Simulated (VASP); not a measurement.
# BF (Cmmm) in VASP: relaxation of cell and atoms with PBE

Aim: the relaxation of cell and atoms of BF with PBE.

Program: VASP 6.6.1. These are calculated values, not measurements. Logs are shortened: lines on timing, memory, paths and dates and some standing lists are left out, and cuts for length are marked.

### Step 1. The cell of the first run

The structure is orthorhombic, space group Cmmm (No. 65). Conventional cell: a = 2.602 Å, b = 3.764 Å, c = 3.578 Å, α = 90.00°, β = 90.00°, γ = 90.00°. B (site symmetry mmm) has 8 F at 2.21 to 2.60 Å and 6 B at 2.29 to 2.60 Å within 2.9 Å. Within 2.9 Å of F (site symmetry mmm) lie 8 B at 2.21 to 2.60 Å and 6 F at 2.29 to 2.60 Å.

The cell was generated, and may not be a known phase.

### Step 2. Relaxation of cell and atoms, PBE

INCAR

```
SYSTEM = BF
PREC = Accurate ; ENCUT = 600
EDIFF = 1E-7 ; ISMEAR = 0
SIGMA = 0.2 ; LREAL = .FALSE.
LASPH = .TRUE. ; NELM = 120
ALGO = Normal ; ISIF = 3
LWAVE = .FALSE. ; LCHARG = .FALSE.
GGA = PE ; IBRION = 2
NSW = 36 ; EDIFFG = -0.08
GGA_COMPAT = .FALSE. ; NELMIN = 4
```

KPOINTS

```
regular mesh
0
G
  9 9 6
  0 0 0
```

POSCAR

```
BF
1.0
    1.3008075200     -1.8819191100      0.0000000000
    1.3008075200      1.8819191100      0.0000000000
    0.0000000000      0.0000000000      3.5784886800
B F
1 1
Direct
    0.5000000000      0.5000000000      0.5000000000
    0.0000000000      0.0000000000      0.0000000000
```

Potentials or basis: VASP PAW PBE potentials, release 64 (B, F).

Command:

```bash
cat potpaw_PBE.64/B/POTCAR potpaw_PBE.64/F/POTCAR > POTCAR
mpirun -np 1 vasp_std > vasp.out
```

OUTCAR:

```text
SYSTEM = BF
   PREC = Accurate
   ENCUT = 600
   EDIFF = 1E-7
   ISMEAR = 0
   LREAL = .FALSE.
   LASPH = .TRUE.
   NELM = 120
   ISIF = 3
   GGA = PE
   IBRION = 2
   NSW = 36
   EDIFFG = -0.08
   NELMIN = 4

 ion  position               nearest neighbor table
   1  0.500  0.500  0.500-
   2  0.000  0.000  0.000-

  LATTYP: Found a base centered orthorhombic cell.
 ALAT       =     2.6016150400
 B/A-ratio  =     1.4467314196
 C/A-ratio  =     1.3754873896

  Lattice vectors:

 A1 = (   1.3008075200,  -1.8819191100,   0.0000000000)
 A2 = (   1.3008075200,   1.8819191100,   0.0000000000)
 A3 = (   0.0000000000,   0.0000000000,   3.5784886800)

Analysis of symmetry for initial positions (statically):
=====================================================================
 Subroutine PRICEL returns:
 Original cell was already a primitive cell.

 Routine SETGRP: Setting up the symmetry group for a
 base centered orthorhombic supercell.

 Subroutine GETGRP returns: Found  8 space group operations
 (whereof  8 operations were pure point group operations)
 out of a pool of  8 trial point group operations.

The static configuration has the point symmetry D_2h.

Analysis of symmetry for dynamics (positions and initial velocities):
=====================================================================
 Subroutine PRICEL returns:
 Original cell was already a primitive cell.

 Routine SETGRP: Setting up the symmetry group for a
 base centered orthorhombic supercell.

 Subroutine GETGRP returns: Found  8 space group operations
 (whereof  8 operations were pure point group operations)
 out of a pool of  8 trial point group operations.

The dynamic configuration has the point symmetry D_2h.

 Subroutine INISYM returns: Found  8 space group operations
 (whereof  8 operations are pure point group operations),
 and found     1 'primitive' translations

----------------------------------------------------------------------------------------

                                     Primitive cell

  volume of cell :      17.5204

  direct lattice vectors                    reciprocal lattice vectors
     1.300807520 -1.881919110  0.000000000     0.384376622 -0.265686233  0.000000000
     1.300807520  1.881919110  0.000000000     0.384376622  0.265686233  0.000000000
[... 99 lines left out ...]
   EFERMI =   0.00;   METHOD = LEGACY
   ISMEAR =     0;   SIGMA  =   0.20  broadening in eV -4-tet -1-fermi 0-gaus
   EFERMI_NEDOS =   21; number of points for ismear=-14 and -15
   IALGO  =     38    algorithm
   IMIX   =      4    mixing-type and parameters
     AMIX     =   0.40;   BMIX     =  1.00
     AMIX_MAG =   1.60;   BMIX_MAG =  1.00
  volume/ion in A,a.u.               =       8.76        59.12
  Fermi-wavevector in a.u.,A,eV,Ry     =   1.357981  2.566212 25.090664  1.844112
  Thomas-Fermi vector in A             =   2.484853
   LORBIT       =      0    0 simple, 1 ext, 2 COOP (PROOUT), +10 PAW based schemes
   GGA     = PE    functional components
   LHFCALC =     F    Hartree Fock is set to
   AEXX    =    0.0000 exact exchange contribution
   IVDW    =     0    specifies the selected vdW correction
   LEPSILON=     F    determine dielectric tensor
   LRPA    =     F    only Hartree local field effects (RPA)
 conjugate gradient relaxation of ions
 non-spin polarized calculation
 Gauss-broadening in eV      SIGMA  =   0.20
  energy-cutoff  :      600.00
  volume of cell :       17.52
 maximum number of plane-waves:       605
   NGX =  9   NGY =  9   NGZ = 15

--------------------------------------- Ionic step        1  -------------------------------------------

 number of electron      10.0000002 magnetization

 Free energy of the ion-electron system (eV)
  ---------------------------------------------------
  ext. energy  EPLUGINS =         0.00000000
  ---------------------------------------------------
  free energy    TOTEN  =        -6.96154820 eV

  energy without entropy =       -6.95452855  energy(sigma->0) =       -6.95803837

------------------------ aborting loop because EDIFF is reached ----------------------------------------

  FORCE on cell =-STRESS in cart. coord.  units (eV):
  Direction    XX          YY          ZZ          XY          YZ          ZX
  --------------------------------------------------------------------------------------
  -------------------------------------------------------------------------------------
  Total       -2.5268359      0.7152393     -2.0589761      0.0000000      0.0000000      0.0000000
  in kB     -231.0702262     65.4061057   -188.2860986      0.0000000      0.0000000      0.0000000
  external PRESSURE =    -117.9834064 kB  Pullay stress =       0.0000000 kB
[... 239 lines left out ...]
--------------------------------------- Ionic step        8  -------------------------------------------

 number of electron      10.0000001 magnetization

 Free energy of the ion-electron system (eV)
  ---------------------------------------------------
  ext. energy  EPLUGINS =         0.00000000
  ---------------------------------------------------
  free energy    TOTEN  =        -7.33886554 eV

  energy without entropy =       -7.33744412  energy(sigma->0) =       -7.33815483

 E-fermi :   4.5615     XC(G=0): -11.9032

 val. band max:        4.5363944831   @ k =  -0.4444   0.4444   0.0000
 cond. band min:       4.7236389442   @ k =   0.4444   0.4444   0.1667
 fundamental gap:      0.1872444611
 Fermi energy:         4.5614995568

 k-point     1 :       0.0000    0.0000    0.0000
  band No.  band energies     occupation
      1     -20.0852      2.00000
      2      -3.9801      2.00000
      3      -3.4162      2.00000
      4       3.0664      2.00000
      5       3.1239      2.00000
      6      11.1775      0.00000
      7      14.9739      0.00000
      8      16.3784      0.00000
      9      20.6701      0.00000
[... 265 lines left out ...]
 k-point    24 :       0.4444    0.4444    0.0000
  band No.  band energies     occupation
      1     -18.1739      2.00000
      2      -3.1978      2.00000
      3      -1.0464      2.00000
      4       1.3149      2.00000
      5       3.3398      2.00000
      6       3.8184      2.00000
      7      12.1483      0.00000
      8      12.5754      0.00000
      9      17.6292      0.00000

 [... further k-points ...]

------------------------ aborting loop because EDIFF is reached ----------------------------------------

  FORCE on cell =-STRESS in cart. coord.  units (eV):
  Direction    XX          YY          ZZ          XY          YZ          ZX
  --------------------------------------------------------------------------------------
  -------------------------------------------------------------------------------------
  Total       -0.0257009      0.1022640      0.0009098      0.0000000      0.0000000      0.0000000
  in kB       -2.6926023     10.7138924      0.0953206      0.0000000      0.0000000      0.0000000
  external PRESSURE =       2.7055369 kB  Pullay stress =       0.0000000 kB
[... 17 lines left out ...]
  FREE ENERGIE OF THE ION-ELECTRON SYSTEM (eV)
  ---------------------------------------------------
  free  energy   TOTEN  =        -7.3388655432 eV

  energy  without entropy=       -7.3374441179  energy(sigma->0) =       -7.33815483

 reached required accuracy - stopping structural energy minimisation
```

OSZICAR:

```text
N       E                     dE             d eps       ncg     rms          rms(c)
DAV:   1     0.225749087160E+02    0.22575E+02   -0.57919E+03  1832   0.115E+03
[... 74 lines left out ...]
DAV:   1    -0.735831449838E+01   -0.21829E-01   -0.44179E-01  1829   0.750E+00    0.116E+00
DAV:   2    -0.734088285806E+01    0.17432E-01   -0.18079E-01  1859   0.361E+00    0.273E-01
DAV:   3    -0.733921690507E+01    0.16660E-02   -0.99750E-03  1822   0.904E-01    0.145E-01
DAV:   4    -0.733887342818E+01    0.34348E-03   -0.73856E-04  1848   0.261E-01    0.260E-02
DAV:   5    -0.733886437204E+01    0.90561E-05   -0.75105E-05  1837   0.750E-02    0.486E-03
DAV:   6    -0.733886545792E+01   -0.10859E-05   -0.18221E-06  1867   0.170E-02    0.914E-04
DAV:   7    -0.733886554322E+01   -0.85300E-07   -0.20251E-08   941   0.174E-03
   8 F= -.73388655E+01 E0= -.73381548E+01  d E =-.910495E-02
```

CONTCAR:

```text
BF
   1.00000000000000
     1.1061817685549458   -2.0416264785615073    0.0000000000000000
     1.1061817685549458    2.0416264785615073    0.0000000000000000
     0.0000000000000000    0.0000000000000000    3.3857368511313468
  B               F
     1     1
Direct
     0.5000000000000000    0.5000000000000000    0.5000000000000000
     1.0000000000000000    1.0000000000000000    0.0000000000000000

  0.00000000E+00  0.00000000E+00  0.00000000E+00
  0.00000000E+00  0.00000000E+00  0.00000000E+00
```

Run time: 63 s. Hardware: 1 thread of Intel Xeon (Emerald Rapids), shared host; peak memory 0.14 GiB.

Results:

```yaml
Free_energy: -7.3389 eV
Relaxed_volume: 7.65 Å³/atom
Relaxed_cell: a = 2.322 Å, b = 2.322 Å, c = 3.386 Å, α = 90.00°, β = 90.00°, γ = 123.10°
Space_group_after_relaxing_to_0.1_Å: Cmmm (No. 65)
Energy_gained_by_relaxing: 188.7 meV/atom
Ionic_steps: 8
Pressure_after_relaxing: 0.3 GPa
Band_gap_on_the_k_mesh: zero (bands 5 and 6 overlap by 0.95 eV)
```

Stress tensor (GPa, compression positive):
```
-0.27  0.00  0.00
 0.00  1.07  0.00
 0.00  0.00  0.01
```

Step by step:
```csv
step,energy change (eV),largest force (eV/Å),pressure (GPa),volume (Å³)
1,0.0000,0.0000,-11.80,17.52
2,-0.2267,0.0000,-3.55,15.91
3,-0.2853,0.0000,5.66,14.96
4,-0.2863,0.0000,7.67,14.80
5,-0.3679,0.0000,5.56,14.86
6,-0.3682,0.0000,5.64,14.87
7,-0.3749,0.0000,-2.27,15.52
8,-0.3773,0.0000,0.27,15.29
```

Final structure:
```
B F
1.0
     1.10618   -2.04163    0.00000
     1.10618    2.04163    0.00000
     0.00000    0.00000    3.38574
B F
1 1
Direct
  0.50000 0.50000 0.50000
  0.00000 0.00000 0.00000
```

The gap in the log of VASP goes by the Fermi energy; the results here count the filled bands.